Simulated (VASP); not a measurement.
Au, 12 atoms in the cell. The cell holds a slab with vacuum, 12 atoms: a = 5.880 Å, b = 5.880 Å, c = 20.801 Å, α = 90.00°, β = 90.00°, γ = 120.00°. 

```yaml
Program: VASP 6.6.1
Task: single point
Functional: PBE
Potentials_or_basis: VASP PAW PBE potentials, release 64 (Au)
Cutoff: 400 eV
k_mesh: 4 × 4 × 1
Occupations: gaussian, width 0.1 eV
Spin: no spin polarisation
Dipole_correction: yes
Further_INCAR_settings: ALGO = Normal; EDIFF = 1e-06; NBANDS = 78; NELMDL = -8
```

Potentials or basis: VASP PAW PBE potentials, release 64 (Au).

The run is started by

```console
$ cat potpaw_PBE.64/Au/POTCAR > POTCAR
$ mpirun -np 1 vasp_std > vasp.out
```

Hardware: 1 thread of Intel(R) Xeon(R) Processor (Emerald Rapids), on a shared host.

How long does it take, and how much memory?

Run time: 4.5 min on 1 thread of Intel(R) Xeon(R) Processor (Emerald Rapids), with other jobs on the host, peak memory 0.51 GiB. Counts: scf iterations 23, k points 4.
